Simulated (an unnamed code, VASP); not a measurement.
# C: VASP beside the unnamed code

The input INCAR:

```
SYSTEM = C
  PREC = Accurate
  ENCUT = 520
  EDIFF = 1E-6
  ISMEAR = 0
  SIGMA = 0.15
  LREAL = .False.
  LASPH = .True.
  NELM = 100
  ALGO = Normal
  ISIF = 2
  LWAVE = .False.
  LCHARG = .False.
  GGA = PE
  IVDW = 12
  NBANDS = 16
```

Contents of KPOINTS:

```
regular mesh
0
Gamma
  18 18 6
  0 0 0
```

Contents of POSCAR:

```
C
1.0
    2.4649495834     -0.2464949583      0.0000000000
   -1.4459456875      2.2579564375      0.0000000000
    0.0000000000      0.0000000000      6.2691553491
C
4
Direct
    0.0000000000      0.0000000000      0.0025000000
    0.0000000000      0.0000000000      0.5025000000
    0.3333333333      0.6666666667      0.0025000000
    0.6666666667      0.3333333333      0.5025000000
```

Input for the unnamed code:

```yaml
crystal:
  lattice:
    - [2.4649495834, -0.2464949583, 0.0]
    - [-1.4459456875, 2.2579564375, 0.0]
    - [0.0, 0.0, 6.2691553491]
  atoms:
    - { symbol: C, position: [0.0, 0.0, 0.0025] }
    - { symbol: C, position: [0.0, 0.0, 0.5025] }
    - { symbol: C, position: [0.3333333333, 0.6666666667, 0.0025] }
    - { symbol: C, position: [0.6666666667, 0.3333333333, 0.5025] }
basis:
  ecutwfc: 520.0
kpoints:
  mp_grid: { grid: [18, 18, 6] }
hamiltonian:
  xc: pbe
  pseudopotentials: { kind: paw, paw: { folder: soft_1 } }
  dispersion: d3bj
scf:
  occupations: { method: gaussian, width: 0.15 }
output:
  forces: true
  stress: true
  eigenvalues: true
```

Change from the starting cell: engineering shear strain xy -0.2000, normal strain along z -0.0700.

Alike in both runs: task single point; functional PBE; dispersion D3(BJ); k mesh 18 × 18 × 6; occupations gaussian, width 0.15 eV; no spin polarisation.

|  | VASP | unnamed code |
| --- | --- | --- |
| version | VASP 6.6.1 | unnamed code |
| potentials or method | VASP PAW PBE potentials, release 64 (C) | scalar-relativistic, plane waves, PAW |
| plane-wave cutoff (eV) | 520 | 520 |
| valence electrons in the cell | 16 | 16 |

|  | VASP | unnamed code | unnamed code less VASP |
| --- | --- | --- | --- |
| gap on the k mesh at the Fermi level (eV) | 0.09 | 0.08 | -0.002 |
| least direct gap on the mesh (eV) | 0.09 | 0.08 | -0.002 |
| pressure (GPa) | 19.2 | 18.7 | -0.49 |
| traceless stress, the component that is largest in VASP (GPa) | 101.06 | 100.78 | -0.277 |
| rms of the force components (eV/Å) | 1.656 | 1.636 | -0.0208 |

Atom by atom the forces differ by 0.025 eV/Å (rms over components).

Cost of the runs:

- unnamed code: 11 s of wall time on 2 threads of an Arm Neoverse V1, started by `dft run input.yaml --threads 2 --pin off --max-ram 4096MiB --backend cpu --events-out ev --progress --plain --runs-dir out`.

Each time is that of a single run on a host shared with other jobs, which can slow it. A time includes anything else that the run computed. The unnamed code was a development build. These times show the scale of the cost.
